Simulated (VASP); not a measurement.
# MoS2 (P-3m1) in VASP: further runs

MoS2 is run at these levels: LDA; tasks: single point.

Everything below comes from runs of VASP 6.6.1. Logs are shortened: lines on timing, memory, paths and dates and some standing lists are left out, and cuts for length are marked.

### Step 1. The cell of the first run

Symmetry: P-3m1, No. 164, trigonal system. The conventional cell has a = 3.206 Å, b = 3.206 Å, c = 6.270 Å, α = 90.00°, β = 90.00°, γ = 120.00°. Mo (site symmetry -3m) has 6 S at 2.40 Å and 6 Mo at 3.21 Å within 3.3 Å. S (site symmetry 3m) has 3 Mo at 2.40 Å and 6 S at 3.21 Å within 3.3 Å.

### Step 2. Single point, LDA

Input file INCAR:

```
PREC = Accurate
ENCUT = 520
EDIFF = 1E-7
ISMEAR = -1
SIGMA = 0.05
LREAL = F
LASPH = T
NELM = 80
ALGO = Normal
ISIF = 2
LWAVE = F
LCHARG = F
GGA = CA
NBANDS = 20
```

Input file KPOINTS:

```
Automatic mesh
0
Gamma
  9 9 4
```

Input file POSCAR:

```
MoS2
1.0
    3.2058030729      0.0000000000      0.0000000000
   -1.6029015365      2.7763069006      0.0000000000
    0.0000000000      0.0000000000      6.2701065500
Mo S
1 2
Direct
    0.0000000000      0.0000000000      0.5000000000
    0.6666666667      0.3333333333      0.7446806800
    0.3333333333      0.6666666667      0.2553193200
```

Potentials or basis: VASP PAW LDA potentials, release 64 (Mo_sv, S).

Run with:

```sh
> cat potpaw_LDA.64/Mo_sv/POTCAR potpaw_LDA.64/S/POTCAR > POTCAR
> mpirun -np 1 vasp_std > vasp.out
```

OUTCAR:

```text
PREC = Accurate
   ENCUT = 520
   EDIFF = 1E-7
   ISMEAR = -1
   LREAL = F
   LASPH = T
   NELM = 80
   ISIF = 2
   GGA = CA

 ion  position               nearest neighbor table
   1  0.000  0.000  0.500-   2 2.40   3 2.40   3 2.40   2 2.40   2 2.40   3 2.40
   2  0.667  0.333  0.745-   1 2.40   1 2.40   1 2.40
   3  0.333  0.667  0.255-   1 2.40   1 2.40   1 2.40

  LATTYP: Found a hexagonal cell.
 ALAT       =     3.2058030729
 C/A-ratio  =     1.9558614199

  Lattice vectors:

 A1 = (   3.2058030729,   0.0000000000,   0.0000000000)
 A2 = (  -1.6029015365,   2.7763069006,   0.0000000000)
 A3 = (   0.0000000000,   0.0000000000,   6.2701065500)

Analysis of symmetry for initial positions (statically):
=====================================================================
 Subroutine PRICEL returns:
 Original cell was already a primitive cell.

 Routine SETGRP: Setting up the symmetry group for a
 hexagonal supercell.

 Subroutine GETGRP returns: Found 12 space group operations
 (whereof 12 operations were pure point group operations)
 out of a pool of 24 trial point group operations.

The static configuration has the point symmetry D_3d.

Analysis of symmetry for dynamics (positions and initial velocities):
=====================================================================
 Subroutine PRICEL returns:
 Original cell was already a primitive cell.

 Routine SETGRP: Setting up the symmetry group for a
 hexagonal supercell.

 Subroutine GETGRP returns: Found 12 space group operations
 (whereof 12 operations were pure point group operations)
 out of a pool of 24 trial point group operations.

The dynamic configuration has the point symmetry D_3d.

 Subroutine INISYM returns: Found 12 space group operations
 (whereof 12 operations are pure point group operations),
 and found     1 'primitive' translations

----------------------------------------------------------------------------------------

                                     Primitive cell

  volume of cell :      55.8058

  direct lattice vectors                    reciprocal lattice vectors
     3.205803073  0.000000000  0.000000000     0.311934320  0.180095363  0.000000000
    -1.602901536  2.776306901  0.000000000     0.000000000  0.360190727  0.000000000
     0.000000000  0.000000000  6.270106550     0.000000000  0.000000000  0.159486923

  length of vectors
     3.205803073  3.205803073  6.270106550     0.360190727  0.360190727  0.159486923

  position of ions in fractional coordinates (direct lattice)
     0.000000000  0.000000000  0.500000000
     0.666666667  0.333333333  0.744680680
     0.333333333  0.666666667  0.255319320

  ion indices of the primitive-cell ions
   primitive index   ion index
                 1           1
                 2           2
                 3           3

----------------------------------------------------------------------------------------

 KPOINTS: Automatic mesh

Automatic generation of k-mesh.
 Grid dimensions read from file:
 generate k-points for:    9    9    4

 Generating k-lattice:

  Cartesian coordinates                     Fractional coordinates (reciprocal lattice)
     0.034659369  0.020010596  0.000000000     0.111111111  0.000000000  0.000000000
     0.000000000  0.040021192  0.000000000     0.000000000  0.111111111  0.000000000
     0.000000000  0.000000000  0.039871731     0.000000000  0.000000000  0.250000000

  Length of vectors
     0.040021192  0.040021192  0.039871731

  Shift w.r.t. Gamma in fractional coordinates (k-lattice)
     0.000000000  0.000000000  0.000000000

 Subroutine IBZKPT returns following result:
 ===========================================

 Found     43 irreducible k-points:

 Following reciprocal coordinates:
            Coordinates               Weight
  0.000000  0.000000  0.000000      1.000000
  0.111111  0.000000  0.000000      6.000000
  0.222222  0.000000  0.000000      6.000000
  0.333333 -0.000000  0.000000      6.000000
  0.444444  0.000000  0.000000      6.000000
  0.111111  0.111111  0.000000      6.000000
[... 16 lines left out ...]
  0.222222  0.111111  0.250000     12.000000
 -0.111111  0.333333  0.250000     12.000000
 [... further k-points ...]
   k-points           NKPTS =     43   k-points in BZ     NKDIM =     43   number of bands    NBANDS=     20
   number of dos      NEDOS =    301   number of ions     NIONS =      3
   total plane-waves  NPLWV =  27648
   dimension x,y,z NGX =    24 NGY =   24 NGZ =   48
   dimension x,y,z NGXF=    48 NGYF=   48 NGZF=   96
   ions per type =               1   2
   NGX,Y,Z   is equivalent  to a cutoff of  12.45, 12.45, 12.73 a.u.
   NGXF,Y,Z  is equivalent  to a cutoff of  24.89, 24.89, 25.45 a.u.
 SYSTEM =  unknown system
   PREC   = accura    normal or accurate (medium, high low for compatibility)
   ISTART =      0    job   : 0-new  1-cont  2-samecut
   ICHARG =      2    charge: 1-file 2-atom 10-const
   ISPIN  =      1    spin polarized calculation?
   LNONCOLLINEAR =      F non collinear calculations
   LSORBIT =      F    spin-orbit coupling
   LASPH  =      T    aspherical Exc in radial PAW
   ENCUT  =  520.0 eV  38.22 Ry    6.18 a.u.   5.96  5.96 11.66*2*pi/ulx,y,z
   NELM   =     80;   NELMIN=  2; NELMDL= -5     # of ELM steps
   EDIFF  = 0.1E-06   stopping-criterion for ELM
   LREAL  =      F    real-space projection
   EDIFFG = 0.1E-05   stopping-criterion for IOM
   NSW    =      0    number of steps for IOM
   IBRION =     -1    ionic relax: 0-MD 1-quasi-New 2-CG
   NFREE  =      0    steps in history (QN), initial steepest desc. (CG)
   ISIF   =      2    stress and relaxation
   ISYM   =      2    0-nonsym 1-usesym 2-fastsym
   POTIM  = 0.5000    time-step for ionic-motion
   TEBEG  =    0.0;   TEEND  =   0.0 temperature during run
   PSTRESS=    0.0 pullay stress
   NELECT =      26.0000    total number of electrons
   NUPDOWN=      -1.0000    fix difference up-down
   EMIN   =  10.00;   EMAX   =-10.00  energy-range for DOS
   EFERMI =   0.00;   METHOD = LEGACY
   ISMEAR =    -1;   SIGMA  =   0.05  broadening in eV -4-tet -1-fermi 0-gaus
   EFERMI_NEDOS =   21; number of points for ismear=-14 and -15
   IALGO  =     38    algorithm
   IMIX   =      4    mixing-type and parameters
     AMIX     =   0.40;   BMIX     =  1.00
     AMIX_MAG =   1.60;   BMIX_MAG =  1.00
  volume/ion in A,a.u.               =      18.60       125.53
  Fermi-wavevector in a.u.,A,eV,Ry     =   1.269130  2.398308 21.914790  1.610692
  Thomas-Fermi vector in A             =   2.402188
   LORBIT       =      0    0 simple, 1 ext, 2 COOP (PROOUT), +10 PAW based schemes
   GGA     = CA    functional components
   LHFCALC =     F    Hartree Fock is set to
   AEXX    =    0.0000 exact exchange contribution
   IVDW    =     0    specifies the selected vdW correction
   LEPSILON=     F    determine dielectric tensor
   LRPA    =     F    only Hartree local field effects (RPA)
 non-spin polarized calculation
  energy-cutoff  :      520.00
  volume of cell :       55.81
 maximum number of plane-waves:      1524
   NGX = 11   NGY = 11   NGZ = 23

 number of electron      25.9999999 magnetization

 Free energy of the ion-electron system (eV)
  ---------------------------------------------------
  ext. energy  EPLUGINS =         0.00000000
  ---------------------------------------------------
  free energy    TOTEN  =       -23.58435799 eV

  energy without entropy =      -23.57586535  energy(sigma->0) =      -23.58011167

 E-fermi :   7.0017     XC(G=0): -10.8631

 val. band max:        6.9948306095   @ k =   0.1111   0.0000   0.0000
 cond. band min:       7.0062686688   @ k =   0.3333   0.2222   0.0000
 fundamental gap:      0.0114380592
 Fermi energy:         7.0017484826

 k-point     1 :       0.0000    0.0000    0.0000
  band No.  band energies     occupation
      1     -54.4011      2.00000
      2     -28.6487      2.00000
      3     -28.5921      2.00000
      4     -28.5921      2.00000
      5      -7.8768      2.00000
      6      -6.3480      2.00000
[... 12 lines left out ...]
     19      13.1845      0.00000
     20      16.5758      0.00000

 k-point     2 :       0.1111    0.0000    0.0000
  band No.  band energies     occupation
      1     -54.3970      2.00000
      2     -28.6404      2.00000
      3     -28.6348      2.00000
      4     -28.6019      2.00000
      5      -7.6845      2.00000
      6      -6.3106      2.00000
[... 12 lines left out ...]
     19      13.9406      0.00000
     20      16.0801      0.00000

 k-point     3 :       0.2222    0.0000    0.0000
  band No.  band energies     occupation
      1     -54.3864      2.00000
      2     -28.7424      2.00000
      3     -28.6266      2.00000
      4     -28.6187      2.00000
      5      -7.1601      2.00000
      6      -6.2076      2.00000
[... 12 lines left out ...]
     19      14.7567      0.00000
     20      15.5254      0.00000

 k-point     4 :       0.3333   -0.0000    0.0000
  band No.  band energies     occupation
      1     -54.3743      2.00000
      2     -28.8622      2.00000
      3     -28.6545      2.00000
      4     -28.5941      2.00000
      5      -6.5246      2.00000
      6      -6.0075      2.00000
[... 12 lines left out ...]
     19      14.0376      0.00000
     20      14.7922      0.00000

 k-point     5 :       0.4444    0.0000    0.0000
  band No.  band energies     occupation
      1     -54.3664      2.00000
      2     -28.9392      2.00000
      3     -28.6726      2.00000
      4     -28.5780      2.00000
      5      -6.2556      2.00000
      6      -5.5995      2.00000
[... 12 lines left out ...]
     19      13.8202      0.00000
     20      15.0307      0.00000
[... 353 lines left out ...]
      6      -5.5936      2.00000
[... 12 lines left out ...]
     19      13.3760      0.00000
     20      14.2987      0.00000

 k-point    22 :       0.1111    0.1111    0.2500
  band No.  band energies     occupation
      1     -54.3896      2.00000
      2     -28.7062      2.00000
      3     -28.6269      2.00000
      4     -28.6214      2.00000
      5      -7.2419      2.00000
      6      -6.3596      2.00000
[... 12 lines left out ...]
     19      15.2540      0.00000
     20      15.8613      0.00000

 k-point    23 :       0.2222    0.1111    0.2500
  band No.  band energies     occupation
      1     -54.3783      2.00000
      2     -28.8107      2.00000
      3     -28.6585      2.00000
      4     -28.6020      2.00000
      5      -6.6763      2.00000
      6      -6.1534      2.00000
[... 12 lines left out ...]
     19      14.7251      0.00000
     20      15.8210      0.00000

 k-point    24 :      -0.1111    0.3333    0.2500
  band No.  band energies     occupation
      1     -54.3783      2.00000
      2     -28.8107      2.00000
      3     -28.6585      2.00000
      4     -28.6020      2.00000
      5      -6.6173      2.00000
      6      -6.2277      2.00000
[... 12 lines left out ...]
     19      15.2165      0.00000
     20      15.4557      0.00000

 [... further k-points ...]

------------------------ aborting loop because EDIFF is reached ----------------------------------------

  FORCE on cell =-STRESS in cart. coord.  units (eV):
  Direction    XX          YY          ZZ          XY          YZ          ZX
  --------------------------------------------------------------------------------------
  -------------------------------------------------------------------------------------
  Total       -1.5655996     -1.5655996     -0.2828202      0.0000000      0.0000000      0.0000000
  in kB      -44.9481744    -44.9481744     -8.1197342      0.0000000      0.0000000      0.0000000
  external PRESSURE =     -32.6720277 kB  Pullay stress =       0.0000000 kB

 VOLUME and BASIS-vectors are now :
 -----------------------------------------------------------------------------
  energy-cutoff  :      520.00
  volume of cell :       55.81
      direct lattice vectors                 reciprocal lattice vectors
     3.205803073  0.000000000  0.000000000     0.311934320  0.180095363  0.000000000
    -1.602901536  2.776306901  0.000000000     0.000000000  0.360190727  0.000000000
     0.000000000  0.000000000  6.270106550     0.000000000  0.000000000  0.159486923

 POSITION                                       TOTAL-FORCE (eV/Angst)
 -----------------------------------------------------------------------------------
      0.00000      0.00000      3.13505         0.000000      0.000000      0.000000
      1.60290      0.92544      4.66923        -0.000000      0.000000      0.189990
     -0.00000      1.85087      1.60088        -0.000000     -0.000000     -0.189990
 -----------------------------------------------------------------------------------
    total drift:                                0.000000     -0.000000      0.000000

  FREE ENERGIE OF THE ION-ELECTRON SYSTEM (eV)
  ---------------------------------------------------
  free  energy   TOTEN  =       -23.5843579890 eV

  energy  without entropy=      -23.5758653463  energy(sigma->0) =      -23.58011167
```

It took 22 s on 1 thread of Intel Xeon 6975P-C (Granite Rapids), shared host; peak memory 0.17 GiB.

What came out:

- Free energy: -23.5844 eV
- Pressure: -3.3 GPa
- Largest force: 0.190 eV/Å
- Band gap on the k mesh: zero (bands 13 and 14 overlap by 0.97 eV)

Forces in eV/Å, atoms in the order of the input:
```
Mo   0.000  0.000  0.000
S    0.000  0.000  0.190
S    0.000  0.000 -0.190
```

Stress tensor (GPa, compression positive):
```
-4.49  0.00  0.00
 0.00 -4.49  0.00
 0.00  0.00 -0.81
```

Caveat: the cell stands under tension.

(Continued in part 2 of 2.)

The gap in the log of VASP goes by the Fermi energy; the results here count the filled bands.